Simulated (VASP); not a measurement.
**Mg2H: single point with PBE**

Crystal: Mg2H.

```xyz
3
Lattice="0.0000 2.9452 2.9452 2.9452 0.0000 2.9452 2.9452 2.9452 0.0000" Properties=species:S:1:pos:R:3 pbc="T T T"
Mg    1.4726    1.4726    1.4726
Mg    4.4179    4.4179    4.4179
H     0.0000    0.0000    0.0000
```

```yaml
Program: VASP 6.6.1
Task: single point
Functional: PBE
Potentials_or_basis: VASP PAW PBE potentials, release 64 (Mg, H)
Cutoff: 600 eV
k_mesh: 14 × 14 × 14
Occupations: methfessel-paxton, width 0.1 eV
Spin: no spin polarisation
```

```
Pressure               : -0.1 GPa
Band gap on the k mesh : zero (an odd number of electrons rules out a gap without spin polarisation)
```

Levels at points of the mesh, in eV from the Fermi level:
```
           k point  band 1  band 2  band 3  band 4  band 5  band 6
(0.00, 0.00, 0.00)   -7.83    1.44    4.61    4.61    4.61    5.15
(0.50, 0.00, 0.00)   -5.65   -3.56    2.08    3.66    3.66    4.07
(0.50, 0.50, 0.00)   -4.88   -2.70    0.33    0.96    0.96    2.13
```

Wall time 93 s on 1 thread of Intel Xeon 8481C, on a shared host, peak memory 0.24 GiB.
